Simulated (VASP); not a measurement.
# HoFe3B2 (P1) in VASP: density of states with PBE

Aim: the density of states of HoFe3B2 with PBE.

All numbers are computed with VASP 6.6.1; they aren't measurements. Logs are shortened: lines on timing, memory, paths and dates and some standing lists are left out, and cuts for length are marked.

## 1. The cell of the first run

The typed cell holds 6 atoms: a = 5.037 Å, b = 5.011 Å, c = 2.980 Å, α = 90.26°, β = 90.18°, γ = 60.48°.

## 2. Density of states, PBE

File POSCAR:

```
HoFe3B2
1.0
    2.5434780000      4.3480220000     -0.0080440000
   -2.5175230000      4.3330370000     -0.0113490000
    0.0019610000     -0.0066430000      2.9803120000
Ho Fe B
1 3 2
Direct
    0.0324470000      0.0134390000      0.0759710000
    0.4888520000      0.5469060000      0.4753790000
    0.4950450000      0.0058770000      0.5379480000
    0.9952030000      0.5041920000      0.5018210000
    0.3254240000      0.3367050000      0.0201370000
    0.6658830000      0.6786610000      0.0337880000
```

File INCAR.step1:

```
ALGO = Normal ; EDIFF = 1E-6
ENCUT = 520 ; GGA = PE
ISIF = 2 ; ISMEAR = -1
LASPH = True ; LCHARG = True
LMAXMIX = 6 ; LREAL = False
LWAVE = False ; NBANDS = 34
NELM = 100 ; PREC = Accurate
SIGMA = 0.1
```

File KPOINTS.step1:

```
Automatic mesh
0
Gamma
  4 4 6
  0.5 0 0.5
```

File INCAR.step2:

```
ALGO = Normal ; EDIFF = 1E-6
ENCUT = 520 ; GGA = PE
ICHARG = 11 ; ISIF = 2
ISMEAR = -5 ; LASPH = True
LCHARG = False ; LMAXMIX = 6
LORBIT = 11 ; LREAL = False
LWAVE = False ; NEDOS = 2001
NELM = 100 ; PREC = Accurate
SIGMA = 0.1
```

File KPOINTS.step2:

```
k-points
0
Gamma
  6 6 9
```

Potentials or basis: VASP PAW PBE potentials, release 64 (Ho, Fe, B).

The run is started by

```bash
> cat potpaw_PBE.64/Ho/POTCAR potpaw_PBE.64/Fe/POTCAR potpaw_PBE.64/B/POTCAR > POTCAR
> cp INCAR.step1 INCAR
> cp KPOINTS.step1 KPOINTS
> mpirun -np 1 vasp_std > vasp.out
> cp INCAR.step2 INCAR
> cp KPOINTS.step2 KPOINTS
> mpirun -np 1 vasp_std > vasp.out
```

OUTCAR:

```text
EDIFF = 1E-6
   ENCUT = 520
   GGA = PE
   ICHARG = 11
   ISIF = 2
   ISMEAR = -5
   LASPH = True
   LORBIT = 11
   LREAL = False
   NELM = 100
   PREC = Accurate

 ion  position               nearest neighbor table
   1  0.032  0.013  0.076-   2 2.62   5 2.68   4 2.69   3 2.69   6 2.78   3 2.82   6 2.91   4 2.93
                             2 2.94   4 2.94   5 2.96   2 2.97   3 3.06   4 3.15   3 3.16   2 3.26
   2  0.489  0.547  0.475-   6 1.89   5 2.11   6 2.14   5 2.30   3 2.32   4 2.45   4 2.60   1 2.62
                             3 2.70   1 2.94   1 2.97   1 3.26
   3  0.495  0.006  0.538-   5 2.03   6 2.06   6 2.07   5 2.12   2 2.32   4 2.53   4 2.54   1 2.69
                             2 2.70   1 2.82   1 3.06   1 3.16
   4  0.995  0.504  0.502-   6 2.01   5 2.04   5 2.12   6 2.15   2 2.45   3 2.53   3 2.54   2 2.60
                             1 2.69   1 2.93   1 2.94   1 3.15
   5  0.325  0.337  0.020-   3 2.03   4 2.04   2 2.11   4 2.12   3 2.12   2 2.30   1 2.68   1 2.96

   6  0.666  0.679  0.034-   2 1.89   4 2.01   3 2.06   3 2.07   2 2.14   4 2.15   1 2.78   1 2.91

  LATTYP: Found a triclinic cell.
 ALAT       =     5.8611165750
 B/A-ratio  =     1.4958257311
 C/A-ratio  =     0.5084901504
 COS(alpha) =     0.0010790568
 COS(beta)  =     0.5112305769
 COS(gamma) =     0.7461328282

  Lattice vectors:

 A1 = (   2.5415170000,   4.3546650000,  -2.9883560000)
 A2 = (   7.6044790000,   4.3630070000,  -0.0047390000)
 A3 = (  -0.0019610000,   0.0066430000,  -2.9803120000)

Analysis of symmetry for initial positions (statically):
=====================================================================
 Subroutine PRICEL returns:
 Original cell was already a primitive cell.

 Routine SETGRP: Setting up the symmetry group for a
 triclinic supercell.

 Subroutine GETGRP returns: Found  1 space group operations
 (whereof  1 operations were pure point group operations)
 out of a pool of  2 trial point group operations.

The static configuration has the point symmetry C_1 .

Analysis of symmetry for dynamics (positions and initial velocities):
=====================================================================
 Subroutine PRICEL returns:
 Original cell was already a primitive cell.

 Routine SETGRP: Setting up the symmetry group for a
 triclinic supercell.

 Subroutine GETGRP returns: Found  1 space group operations
 (whereof  1 operations were pure point group operations)
 out of a pool of  2 trial point group operations.

The dynamic configuration has the point symmetry C_1 .

 Subroutine INISYM returns: Found  1 space group operations
 (whereof  1 operations are pure point group operations),
 and found     1 'primitive' translations

----------------------------------------------------------------------------------------

                                     Primitive cell

  volume of cell :      65.4688

  direct lattice vectors                    reciprocal lattice vectors
     2.543478000  4.348022000 -0.008044000     0.197249960  0.114603854  0.000125660
    -2.517523000  4.333037000 -0.011349000    -0.197932452  0.115785974  0.000388319
     0.001961000 -0.006643000  2.980312000    -0.000221338  0.000750233  0.335537158

  length of vectors
     5.037324722  5.011313251  2.980320049     0.228126294  0.229311574  0.335538070

  position of ions in fractional coordinates (direct lattice)
     0.032447000  0.013439000  0.075971000
     0.488852000  0.546906000  0.475379000
     0.495045000  0.005877000  0.537948000
     0.995203000  0.504192000  0.501821000
     0.325424000  0.336705000  0.020137000
     0.665883000  0.678661000  0.033788000

  ion indices of the primitive-cell ions
   primitive index   ion index
                 1           1
                 2           2
                 3           3
                 4           4
                 5           5
                 6           6

----------------------------------------------------------------------------------------

 KPOINTS: k-points

Automatic generation of k-mesh.
 Grid dimensions read from file:
 generate k-points for:    6    6    9

 Generating k-lattice:

  Cartesian coordinates                     Fractional coordinates (reciprocal lattice)
     0.032874993  0.019100642  0.000020943     0.166666667  0.000000000  0.000000000
    -0.032988742  0.019297662  0.000064720     0.000000000  0.166666667 -0.000000000
    -0.000024593  0.000083359  0.037281906     0.000000000  0.000000000  0.111111111

  Length of vectors
     0.038021049  0.038218596  0.037282008

  Shift w.r.t. Gamma in fractional coordinates (k-lattice)
     0.000000000  0.000000000  0.000000000

 TETIRR: Found    972 inequivalent tetrahedra from     1944

 Subroutine IBZKPT returns following result:
 ===========================================

 Found    164 irreducible k-points:

 Following reciprocal coordinates:
            Coordinates               Weight
  0.000000  0.000000  0.000000      1.000000
  0.166667 -0.000000  0.000000      2.000000
  0.333333 -0.000000  0.000000      2.000000
  0.500000 -0.000000  0.000000      1.000000
  0.000000  0.166667 -0.000000      2.000000
  0.166667  0.166667  0.000000      2.000000
[... 16 lines left out ...]
  0.333333 -0.000000  0.111111      2.000000
  0.500000 -0.000000  0.111111      2.000000
 [... further k-points ...]
   k-points           NKPTS =    164   k-points in BZ     NKDIM =    164   number of bands    NBANDS=     30
   number of dos      NEDOS =   2001   number of ions     NIONS =      6
   total plane-waves  NPLWV =  38400
   dimension x,y,z NGX =    40 NGY =   40 NGZ =   24
   dimension x,y,z NGXF=    80 NGYF=   80 NGZF=   48
   ions per type =               1   3   2
   NGX,Y,Z   is equivalent  to a cutoff of  13.20, 13.27, 13.39 a.u.
   NGXF,Y,Z  is equivalent  to a cutoff of  26.40, 26.54, 26.77 a.u.
 SYSTEM =  unknown system
   PREC   = accura    normal or accurate (medium, high low for compatibility)
   ISTART =      0    job   : 0-new  1-cont  2-samecut
   ICHARG =     11    charge: 1-file 2-atom 10-const
   ISPIN  =      1    spin polarized calculation?
   LNONCOLLINEAR =      F non collinear calculations
   LSORBIT =      F    spin-orbit coupling
   LASPH  =      T    aspherical Exc in radial PAW
   ENCUT  =  520.0 eV  38.22 Ry    6.18 a.u.   9.37  9.32  5.54*2*pi/ulx,y,z
   NELM   =    100;   NELMIN=  2; NELMDL=  0     # of ELM steps
   EDIFF  = 0.1E-05   stopping-criterion for ELM
   LREAL  =      F    real-space projection
[... 7 lines left out ...]
   TEBEG  =    0.0;   TEEND  =   0.0 temperature during run
   PSTRESS=    0.0 pullay stress
   NELECT =      51.0000    total number of electrons
   NUPDOWN=      -1.0000    fix difference up-down
   EMIN   =  10.00;   EMAX   =-10.00  energy-range for DOS
   EFERMI =   0.00;   METHOD = LEGACY
   ISMEAR =    -5;   SIGMA  =   0.10  broadening in eV -4-tet -1-fermi 0-gaus
   EFERMI_NEDOS =   21; number of points for ismear=-14 and -15
   IALGO  =     38    algorithm
   IMIX   =      4    mixing-type and parameters
     AMIX     =   0.40;   BMIX     =  1.00
     AMIX_MAG =   1.60;   BMIX_MAG =  1.00
  volume/ion in A,a.u.               =      10.91        73.63
  Fermi-wavevector in a.u.,A,eV,Ry     =   1.506330  2.846550 30.872010  2.269029
  Thomas-Fermi vector in A             =   2.617061
   LORBIT       =     11    0 simple, 1 ext, 2 COOP (PROOUT), +10 PAW based schemes
   GGA     = PE    functional components
   LHFCALC =     F    Hartree Fock is set to
   AEXX    =    0.0000 exact exchange contribution
   IVDW    =     0    specifies the selected vdW correction
   LEPSILON=     F    determine dielectric tensor
   LRPA    =     F    only Hartree local field effects (RPA)
 non-spin polarized calculation
 Fermi weights with tetrahedron method with Bloechl corrections
  energy-cutoff  :      520.00
  volume of cell :       65.47
 maximum number of plane-waves:      1780
 NGX is ok and might be reduce to    40

 number of electron      50.9999998 magnetization

 Free energy of the ion-electron system (eV)
  ---------------------------------------------------
  ext. energy  EPLUGINS =         0.00000000
  ---------------------------------------------------
  free energy    TOTEN  =       -43.05798210 eV

  energy without entropy =      -43.05798210  energy(sigma->0) =      -43.05798210

 E-fermi :   5.5259     XC(G=0): -12.8828

 val. band max:        5.5377414682   @ k =   0.0000   0.1667   0.3333
 cond. band min:       5.5114634652   @ k =   0.0000   0.5000   0.3333
 fundamental gap:     -0.0262780030
 Fermi energy:         5.5258639385

 k-point     1 :       0.0000    0.0000    0.0000
  band No.  band energies     occupation
      1     -40.4748      2.00000
      2     -15.8180      2.00000
      3     -15.8029      2.00000
      4     -15.0550      2.00000
      5      -4.9448      2.00000
      6      -0.3516      2.00000
[... 22 lines left out ...]
     29       5.9628      0.00000
     30       6.6755      0.00000

 k-point     2 :       0.1667   -0.0000    0.0000
  band No.  band energies     occupation
      1     -40.4745      2.00000
      2     -15.8318      2.00000
      3     -15.8091      2.00000
      4     -15.0553      2.00000
      5      -4.7198      2.00000
      6      -1.1732      2.00000
[... 22 lines left out ...]
     29       5.8041      0.00000
     30       6.9968      0.00000

 k-point     3 :       0.3333   -0.0000    0.0000
  band No.  band energies     occupation
      1     -40.4740      2.00000
      2     -15.8614      2.00000
      3     -15.8191      2.00000
      4     -15.0560      2.00000
      5      -4.1120      2.00000
      6      -2.1577      2.00000
[... 682 lines left out ...]
     29       5.8120      0.00000
     30       7.2963      0.00000

 k-point    24 :       0.5000   -0.0000    0.1111
  band No.  band energies     occupation
      1     -40.4574      2.00000
      2     -15.8467      2.00000
      3     -15.7976      2.00000
      4     -15.2672      2.00000
      5      -3.3283      2.00000
      6      -2.7301      2.00000
[... 22 lines left out ...]
     29       5.7624      0.00000
     30       7.4437      0.00000

 [... further k-points ...]
[... 5 lines left out ...]
  --------------------------------------------------------------------------------------
  -------------------------------------------------------------------------------------
  Total      -14.7622801    -14.9770655    -19.5841911     -0.8564204     -0.8630427      0.1805783
  in kB     -361.2678844   -366.5241887   -479.2714413    -20.9586304    -21.1206942      4.4191786
  external PRESSURE =    -402.3545048 kB  Pullay stress =       0.0000000 kB

 VOLUME and BASIS-vectors are now :
 -----------------------------------------------------------------------------
  energy-cutoff  :      520.00
  volume of cell :       65.47
      direct lattice vectors                 reciprocal lattice vectors
     2.543478000  4.348022000 -0.008044000     0.197249960  0.114603854  0.000125660
    -2.517523000  4.333037000 -0.011349000    -0.197932452  0.115785974  0.000388319
     0.001961000 -0.006643000  2.980312000    -0.000221338  0.000750233  0.335537158

 POSITION                                       TOTAL-FORCE (eV/Angst)
 -----------------------------------------------------------------------------------
      0.04884      0.19881      0.22600        -1.088614     -1.724437     -1.127618
     -0.13253      4.49215      1.40664         0.853950     -2.393124      1.979136
      1.24540      2.17436      1.59920        -0.586679      1.525898     -0.091127
      1.26295      6.50851      1.48186         0.573040      1.084187      1.049262
     -0.01991      2.87377      0.05358        -0.027078      0.741341     -0.215462
     -0.01482      5.83571      0.08764         0.275380      0.766135     -1.594192
 -----------------------------------------------------------------------------------
    total drift:                               -0.218662     -0.275751     -0.177904

  FREE ENERGIE OF THE ION-ELECTRON SYSTEM (eV)
  ---------------------------------------------------
  free  energy   TOTEN  =       -43.0579821025 eV

  energy  without entropy=      -43.0579821025  energy(sigma->0) =      -43.05798210

 total charge

# of ion       s       p       d       f       tot
--------------------------------------------------
    1        2.095   5.761   0.574  10.708  19.138
    2        0.513   0.629   6.363   0.000   7.505
    3        0.511   0.646   6.369   0.000   7.526
    4        0.502   0.634   6.353   0.000   7.490
    5        0.725   1.084   0.000   0.000   1.809
    6        0.744   1.160   0.000   0.000   1.904
--------------------------------------------------
tot          5.091   9.914  19.659  10.708  45.371
```

Run time: 6.4 min. Hardware: 1 thread of Intel Xeon 6975P-C (Granite Rapids), shared host; peak memory 0.47 GiB.

Results:

```
Valence electrons inside the program's atomic spheres : Ho 19.14; Fe 7.50, 7.53, 7.49; B 1.81, 1.90
```

Caveat: the k points lie up to 0.36 Å⁻¹ apart; spin-orbit coupling is left out, which moves the levels of the heavy elements; without U or exact exchange the f levels are misplaced, which can close gaps and shift moments and volumes; tetrahedron occupations give inexact forces and stress in metals. Spin polarisation is off, so any magnetic state and its effect on volume and gap are missing.
